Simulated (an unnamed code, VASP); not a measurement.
# One calculation of SnGe5, two programs

```
Sn Ge
1.0
     2.00997   -6.52583    0.00000
     2.00997    6.52583    0.00000
     0.00000    0.00000    4.78313
Sn Ge
1 5
Direct
  0.00000 0.00000 0.00000
  0.50000 0.50000 0.50000
  0.32274 0.67726 0.00000
  0.16759 0.83241 0.50000
  0.83241 0.16759 0.50000
  0.67726 0.32274 0.00000
```

Alike in both runs: functional PBE; k mesh 4 × 4 × 4; occupations gaussian, width 0.1 eV; no spin polarisation.

The unnamed code relaxed the structure, and its values are those at the end. VASP's run is a single point on that final structure, the one shown.

```csv
,VASP,unnamed code
version,VASP 6.6.1,unnamed code
potentials or method,"VASP PAW PBE potentials, release 64 (Sn_d, Ge_d)","scalar-relativistic, plane waves, PAW"
plane-wave cutoff (eV),520,420
valence electrons in the cell,84,84
```

```tsv
	VASP	unnamed code	unnamed code less VASP
gap on the k mesh at the Fermi level (eV)	none	none	-
pressure (GPa)	0.1	0.1	+0.04
rms of the force components (eV/Å)	0.008	0.009	+0.0015
```

A gap of «none» marks a metal or a gap that the smearing closes.

The k mesh is coarse, so the values compare programs but aren't converged.

Time and hardware:

- unnamed code: 26 s of wall time on 1 thread of an Intel Xeon 6975P-C (Granite Rapids), started by `dft run input.yaml --threads 1 --pin off --max-ram 2560MiB --backend cpu --events-out ev --progress --plain --runs-dir out`.

Each run was timed once on a host shared with other jobs, which can slow it. The unnamed code's time covers its whole relaxation, of 6 steps. The unnamed code was a development build. These times show the scale of the cost.
